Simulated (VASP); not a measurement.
# Cs8Sn8SbI23 (a cell with a defect) in VASP: single point with PBEsol

Aim: the single point of Cs8Sn8SbI23 (a cell with a defect) with PBEsol.

Everything below comes from runs of VASP 6.6.1. Logs are shortened: lines on timing, memory, paths and dates and some standing lists are left out, and cuts for length are marked.

### 1 The cell of the first run

The cell holds a defect, 40 atoms: a = 12.314 Å, b = 12.314 Å, c = 12.314 Å, α = 90.00°, β = 90.00°, γ = 90.00°.

### 2 Single point, PBEsol, collinear spin

The input, INCAR:

```
ALGO = Normal
EDIFF = 1E-6
ENCUT = 400
GGA = PS
GGA_COMPAT = F
ISIF = 2
ISMEAR = -1
ISPIN = 2
ISYM = -1
KPAR = 1
LASPH = T
LCHARG = F
LORBIT = 11
LREAL = Auto
LWAVE = F
MAGMOM = 0 0 0 0 0 0 0 0 0.333 0.333 0 0 0 0 0 0 0 0 0 0 0 0 0 0 0 0 0 0 0 0 0 0 0 0 0 0 0 0 0 0.333
NBANDS = 205
NELECT = 351.0
NELM = 200
PREC = Accurate
SIGMA = 0.05
```

The input, KPOINTS:

```
explicit points
1
Reciprocal
  0.25000000   0.25000000   0.25000000 1
```

The input, POSCAR:

```
Cs8Sn8SbI23
1.0
   12.3144620000      0.0000000000      0.0000000000
    0.0000000000     12.3144620000      0.0000000000
    0.0000000000      0.0000000000     12.3144620000
Cs Sn I Sb
8 8 23 1
Direct
    0.0139580000      0.0125390000      0.0165520000
    0.9920470000      0.9775390000      0.5312590000
    0.0119080000      0.4788960000      0.0331280000
    0.0049340000      0.4413990000      0.5151410000
    0.4895340000      0.0383000000      0.9864950000
    0.5000720000      0.0270260000      0.4721090000
    0.4861420000      0.5003310000      0.9614620000
    0.5010800000      0.5362030000      0.4792630000
    0.2505450000      0.2506890000      0.2779820000
    0.2487880000      0.2449430000      0.7332020000
    0.2498020000      0.7537420000      0.2486200000
    0.2491900000      0.7468770000      0.7454710000
    0.7494830000      0.2536910000      0.2540510000
    0.7512000000      0.2471500000      0.7537150000
    0.7501470000      0.7531770000      0.2469930000
    0.7508580000      0.7451060000      0.7511800000
    0.2665850000      0.2727070000      0.0012740000
    0.2264620000      0.7151610000      0.9971070000
    0.2784200000      0.7886940000      0.4967000000
    0.7261710000      0.2837740000      0.0033380000
    0.7735650000      0.2120510000      0.5038850000
    0.7741990000      0.7061370000      0.9980480000
    0.7225730000      0.7858780000      0.4976990000
    0.9980430000      0.2364370000      0.2333910000
    0.9991960000      0.2729520000      0.7848780000
    0.9994770000      0.7885380000      0.2628740000
    0.0003080000      0.7173810000      0.7153740000
    0.5021600000      0.2825690000      0.2751910000
    0.5044590000      0.2240210000      0.7348170000
    0.5002890000      0.7244810000      0.2223330000
    0.4995020000      0.7691490000      0.7764720000
    0.2745580000      0.0039220000      0.2193980000
    0.2205190000      0.9971990000      0.7778380000
    0.2267820000      0.5059390000      0.2899200000
    0.2758420000      0.4989610000      0.7044390000
    0.7220010000      0.0039730000      0.2139550000
    0.7796450000      0.9954150000      0.7880060000
    0.7795780000      0.5036090000      0.2884890000
    0.7209290000      0.4972570000      0.7130170000
    0.2269730000      0.1922970000      0.5034330000
```

Potentials or basis: VASP PAW PBE potentials, release 64 (Cs_sv, Sn_d, I, Sb).

Run with:

```
cat potpaw_PBE.64/Cs_sv/POTCAR potpaw_PBE.64/Sn_d/POTCAR potpaw_PBE.64/I/POTCAR potpaw_PBE.64/Sb/POTCAR > POTCAR
mpirun -np 4 vasp_std > vasp.out
```

OUTCAR:

```text
EDIFF = 1E-6
   ENCUT = 400
   GGA = PS
   ISIF = 2
   ISMEAR = -1
   ISPIN = 2
   ISYM = -1
   LASPH = T
   LORBIT = 11
   LREAL = Auto
   NELECT = 351.0
   NELM = 200
   PREC = Accurate

 ion  position               nearest neighbor table
   1  0.014  0.013  0.017-
   2  0.992  0.978  0.531-
   3  0.012  0.479  0.033-
   4  0.005  0.441  0.515-
   5  0.490  0.038  0.986-
   6  0.500  0.027  0.472-
   7  0.486  0.500  0.961-
   8  0.501  0.536  0.479-
   9  0.251  0.251  0.278-  40 2.88  28 3.12  32 3.14  34 3.16  24 3.16  17 3.42
  10  0.249  0.245  0.733-  40 2.92  33 3.12  25 3.16  29 3.16  35 3.17  17 3.33
  11  0.250  0.754  0.249-  19 3.11  34 3.11  32 3.12  26 3.12  30 3.12  18 3.15
  12  0.249  0.747  0.745-  27 3.11  35 3.11  31 3.12  19 3.13  33 3.13  18 3.14
  13  0.749  0.254  0.254-  28 3.08  24 3.08  20 3.12  38 3.13  36 3.13  21 3.13
  14  0.751  0.247  0.754-  29 3.06  25 3.09  21 3.12  20 3.12  39 3.14  37 3.15
  15  0.750  0.753  0.247-  26 3.11  30 3.11  23 3.13  22 3.13  36 3.13  38 3.14
  16  0.751  0.745  0.751-  22 3.09  39 3.11  27 3.12  31 3.13  37 3.14  23 3.18
  17  0.267  0.273  0.001-  10 3.33   9 3.42
  18  0.226  0.715  0.997-  12 3.14  11 3.15
  19  0.278  0.789  0.497-  11 3.11  12 3.13
  20  0.726  0.284  0.003-  14 3.12  13 3.12
  21  0.774  0.212  0.504-  14 3.12  13 3.13
  22  0.774  0.706  0.998-  16 3.09  15 3.13
[... 16 lines left out ...]
  39  0.721  0.497  0.713-  16 3.11  14 3.14
  40  0.227  0.192  0.503-   9 2.88  10 2.92

IMPORTANT INFORMATION: All symmetrisations will be switched off!
NOSYMM: (Re-)initialisation of all symmetry stuff for point group C_1.

----------------------------------------------------------------------------------------

                                     Primitive cell

  volume of cell :    1867.4386

  direct lattice vectors                    reciprocal lattice vectors
    12.314462000  0.000000000  0.000000000     0.081205334  0.000000000  0.000000000
     0.000000000 12.314462000  0.000000000     0.000000000  0.081205334  0.000000000
     0.000000000  0.000000000 12.314462000     0.000000000  0.000000000  0.081205334

  length of vectors
    12.314462000 12.314462000 12.314462000     0.081205334  0.081205334  0.081205334

  position of ions in fractional coordinates (direct lattice)
     0.013958000  0.012539000  0.016552000
     0.992047000  0.977539000  0.531259000
     0.011908000  0.478896000  0.033128000
     0.004934000  0.441399000  0.515141000
     0.489534000  0.038300000  0.986495000
     0.500072000  0.027026000  0.472109000
[... 32 lines left out ...]
     0.720929000  0.497257000  0.713017000
     0.226973000  0.192297000  0.503433000

  ion indices of the primitive-cell ions
   primitive index   ion index
                 1           1
                 2           2
                 3           3
                 4           4
                 5           5
                 6           6
[... 32 lines left out ...]
                39          39
                40          40

----------------------------------------------------------------------------------------

 KPOINTS: explicit points

Read explicit list of k-points.

 Found      1 k-points:

 Following reciprocal coordinates:
            Coordinates               Weight
  0.250000  0.250000  0.250000      1.000000
   k-points           NKPTS =      1   k-points in BZ     NKDIM =      1   number of bands    NBANDS=    208
   number of dos      NEDOS =    301   number of ions     NIONS =     40
   total plane-waves  NPLWV = 512000
   dimension x,y,z NGX =    80 NGY =   80 NGZ =   80
   dimension x,y,z NGXF=   160 NGYF=  160 NGZF=  160
   ions per type =               8   8  23   1
   NGX,Y,Z   is equivalent  to a cutoff of  10.80, 10.80, 10.80 a.u.
   NGXF,Y,Z  is equivalent  to a cutoff of  21.60, 21.60, 21.60 a.u.
 SYSTEM =  unknown system
   PREC   = accura    normal or accurate (medium, high low for compatibility)
   ISTART =      0    job   : 0-new  1-cont  2-samecut
   ICHARG =      2    charge: 1-file 2-atom 10-const
   ISPIN  =      2    spin polarized calculation?
   LNONCOLLINEAR =      F non collinear calculations
   LSORBIT =      F    spin-orbit coupling
   LASPH  =      T    aspherical Exc in radial PAW
   ENCUT  =  400.0 eV  29.40 Ry    5.42 a.u.  20.08 20.08 20.08*2*pi/ulx,y,z
   NELM   =    200;   NELMIN=  2; NELMDL= -5     # of ELM steps
   EDIFF  = 0.1E-05   stopping-criterion for ELM
   LREAL  =      T    real-space projection
   EDIFFG = 0.1E-04   stopping-criterion for IOM
   NSW    =      0    number of steps for IOM
   IBRION =     -1    ionic relax: 0-MD 1-quasi-New 2-CG
   NFREE  =      0    steps in history (QN), initial steepest desc. (CG)
   ISIF   =      2    stress and relaxation
   ISYM   =     -1    0-nonsym 1-usesym 2-fastsym
   POTIM  = 0.5000    time-step for ionic-motion
   TEBEG  =    0.0;   TEEND  =   0.0 temperature during run
   PSTRESS=    0.0 pullay stress
   NELECT =     351.0000    total number of electrons
   NUPDOWN=      -1.0000    fix difference up-down
   EMIN   =  10.00;   EMAX   =-10.00  energy-range for DOS
   EFERMI =   0.00;   METHOD = LEGACY
   ISMEAR =    -1;   SIGMA  =   0.05  broadening in eV -4-tet -1-fermi 0-gaus
   EFERMI_NEDOS =   21; number of points for ismear=-14 and -15
   IALGO  =     38    algorithm
   IMIX   =      4    mixing-type and parameters
     AMIX     =   0.40;   BMIX     =  1.00
     AMIX_MAG =   1.60;   BMIX_MAG =  1.00
  volume/ion in A,a.u.               =      46.69       315.05
  Fermi-wavevector in a.u.,A,eV,Ry     =   0.937767  1.772123 11.965066  0.879408
  Thomas-Fermi vector in A             =   2.064911
   LORBIT       =     11    0 simple, 1 ext, 2 COOP (PROOUT), +10 PAW based schemes
   GGA     = PS    functional components
   LHFCALC =     F    Hartree Fock is set to
   AEXX    =    0.0000 exact exchange contribution
   IVDW    =     0    specifies the selected vdW correction
   LEPSILON=     F    determine dielectric tensor
   LRPA    =     F    only Hartree local field effects (RPA)
 spin polarized calculation
  energy-cutoff  :      400.00
  volume of cell :     1867.44
 maximum number of plane-waves:     33935
 NGX is ok and might be reduce to    80

 number of electron     350.9999995 magnetization       0.9953238

 Free energy of the ion-electron system (eV)
  ---------------------------------------------------
  ext. energy  EPLUGINS =         0.00000000
  ---------------------------------------------------
  free energy    TOTEN  =      -118.62965182 eV

  energy without entropy =     -118.60207024  energy(sigma->0) =     -118.61586103

 E-fermi :   2.7842     XC(G=0):  -7.8117

 val. band max:        2.6575982744   @ k =   0.2500   0.2500   0.2500
 cond. band min:       2.9089521026   @ k =   0.2500   0.2500   0.2500
 fundamental gap:      0.2513538282
 Fermi energy:         2.7841857084

 spin component 1

 k-point     1 :       0.2500    0.2500    0.2500
  band No.  band energies     occupation
      1     -19.2564      1.00000
      2     -19.2431      1.00000
      3     -19.2286      1.00000
      4     -19.2284      1.00000
      5     -19.2072      1.00000
      6     -19.2066      1.00000
[... 179 lines left out ...]
    186       4.4559      0.00000
    187       4.5790      0.00000
 Fermi energy:         2.7841857084

 spin component 2

 k-point     1 :       0.2500    0.2500    0.2500
  band No.  band energies     occupation
      1     -19.2563      1.00000
      2     -19.2430      1.00000
      3     -19.2284      1.00000
      4     -19.2282      1.00000
      5     -19.2072      1.00000
      6     -19.2066      1.00000
[... 179 lines left out ...]
    186       4.4911      0.00000
    187       4.6057      0.00000
 [bands above 187 left out]

------------------------ aborting loop because EDIFF is reached ----------------------------------------

  FORCE on cell =-STRESS in cart. coord.  units (eV):
  Direction    XX          YY          ZZ          XY          YZ          ZX
  --------------------------------------------------------------------------------------
  -------------------------------------------------------------------------------------
  Total        2.3114976      0.1087301     -0.0527746     -0.1956949     -1.5266417     -0.6156032
  in kB        1.9831597      0.0932854     -0.0452782     -0.1678973     -1.3097891     -0.5281596
  external PRESSURE =       0.6770557 kB  Pullay stress =       0.0000000 kB

 VOLUME and BASIS-vectors are now :
 -----------------------------------------------------------------------------
  energy-cutoff  :      400.00
  volume of cell :     1867.44
      direct lattice vectors                 reciprocal lattice vectors
    12.314462000  0.000000000  0.000000000     0.081205334  0.000000000  0.000000000
     0.000000000 12.314462000  0.000000000     0.000000000  0.081205334  0.000000000
     0.000000000  0.000000000 12.314462000     0.000000000  0.000000000  0.081205334

 POSITION                                       TOTAL-FORCE (eV/Angst)
 -----------------------------------------------------------------------------------
      0.17189      0.15441      0.20383         0.003695     -0.009935      0.003175
     12.21653     12.03787      6.54217         0.010939     -0.005790     -0.004045
      0.14664      5.89735      0.40795         0.003214      0.003670      0.003397
      0.06076      5.43559      6.34368         0.009155      0.005848     -0.001336
      6.02835      0.47164     12.14816        -0.002997     -0.001739      0.005860
      6.15812      0.33281      5.81377        -0.002344     -0.010239     -0.004706
[... 32 lines left out ...]
      8.87785      6.12345      8.78042         0.006901     -0.016497      0.000179
      2.79505      2.36803      6.19951        -0.012232     -0.006866      0.019204
 -----------------------------------------------------------------------------------
    total drift:                               -0.006632      0.010155     -0.010116

  FREE ENERGIE OF THE ION-ELECTRON SYSTEM (eV)
  ---------------------------------------------------
  free  energy   TOTEN  =      -118.6296518241 eV

  energy  without entropy=     -118.6020702397  energy(sigma->0) =     -118.61586103

 total charge

# of ion       s       p       d       tot
------------------------------------------
    1        1.849   4.697   0.020   6.567
    2        1.850   4.694   0.023   6.567
    3        1.850   4.697   0.021   6.567
    4        1.850   4.694   0.024   6.568
    5        1.850   4.697   0.021   6.567
    6        1.850   4.694   0.024   6.568
[... 32 lines left out ...]
   39        1.508   2.774   0.011   4.294
   40        1.178   1.252   0.009   2.440
--------------------------------------------------
tot         61.765 107.995  80.345 250.105

 magnetization (x)

# of ion       s       p       d       tot
------------------------------------------
    1        0.000   0.000   0.000   0.000
    2        0.001   0.003   0.002   0.006
    3       -0.000   0.000   0.000   0.000
    4        0.000   0.001   0.001   0.002
    5        0.000   0.000   0.000   0.000
    6        0.000   0.001   0.000   0.001
[... 32 lines left out ...]
   39        0.000   0.000   0.000   0.000
   40        0.001   0.265   0.000   0.266
--------------------------------------------------
tot          0.042   0.371   0.012   0.424
```

Wall time 3.5 min (4 MPI ranks of Intel Xeon 6975P-C (Granite Rapids), shared host); peak memory 0.55 GiB.

Results:

```yaml
Free_energy: -118.6297 eV
Largest_force: 0.029 eV/Å
Net_moment: 1.00 μB per cell
Site_moments: Cs +0.00, +0.01 (each value once); Sn +0.02, +0.00, +0.01 (each value once); I +0.04, +0.00, +0.01, -0.00, +0.02 (each value once); Sb +0.27 μB
Valence_electrons_inside_the_program's_atomic_spheres: Cs 6.57; Sn 12.08, 12.07, 12.04, 12.03 (each value once); I 4.29, 4.30 (each value once); Sb 2.44
```

Forces on the atoms (eV/Å):
```
Cs   0.004 -0.010  0.003
Cs   0.011 -0.006 -0.004
Cs   0.003  0.004  0.003
Cs   0.009  0.006 -0.001
Cs  -0.003 -0.002  0.006
Cs  -0.002 -0.010 -0.005
Cs  -0.006 -0.001  0.004
Cs  -0.008  0.002 -0.003
Sn   0.012  0.017 -0.020
Sn   0.005  0.024 -0.001
Sn   0.003  0.001  0.005
Sn   0.004 -0.007 -0.005
Sn  -0.008  0.008 -0.017
Sn   0.004 -0.009  0.025
Sn  -0.004 -0.002  0.014
Sn  -0.002  0.019 -0.014
I    0.002 -0.001  0.007
I   -0.003  0.003 -0.009
I    0.005  0.001  0.009
I    0.004 -0.001 -0.004
I    0.000  0.007  0.004
I    0.002  0.001  0.003
I   -0.006  0.000 -0.002
I    0.007 -0.001  0.012
I    0.012  0.000 -0.013
I   -0.010  0.005  0.000
I   -0.010 -0.005  0.004
I   -0.004 -0.007  0.001
I   -0.027 -0.001 -0.011
I    0.009  0.001 -0.009
I    0.011  0.003 -0.003
I    0.002 -0.015 -0.012
I    0.005 -0.017  0.007
I   -0.007  0.009 -0.006
I   -0.005  0.008  0.011
I   -0.003 -0.001  0.000
I   -0.004  0.010  0.000
I    0.004 -0.009  0.002
I    0.007 -0.016  0.000
Sb  -0.012 -0.007  0.019
```

Levels at points of the mesh, in eV from the Fermi level:
Spin up:
| k point | band 173 | band 174 | band 175 | band 176 | band 177 | band 178 | band 179 | band 180 |
| --- | --- | --- | --- | --- | --- | --- | --- | --- |
| (0.25, 0.25, 0.25) | -1.18 | -0.71 | -0.37 | -0.31 | 1.09 | 1.14 | 1.33 | 1.36 |
Spin down:
| k point | band 171 | band 172 | band 173 | band 174 | band 175 | band 176 | band 177 | band 178 | band 179 | band 180 |
| --- | --- | --- | --- | --- | --- | --- | --- | --- | --- | --- |
| (0.25, 0.25, 0.25) | -1.36 | -1.34 | -1.18 | -0.50 | -0.13 | 0.12 | 1.10 | 1.14 | 1.33 | 1.37 |

Caveat: the cell carries a net charge on a neutralising background, which shifts energy and pressure; the cell is charged against a uniform background, so pressure and absolute levels hang on convention; the PAW data sets were made with another functional, which shifts forces and pressure a little; spin-orbit coupling is left out, which moves the levels of the heavy elements.
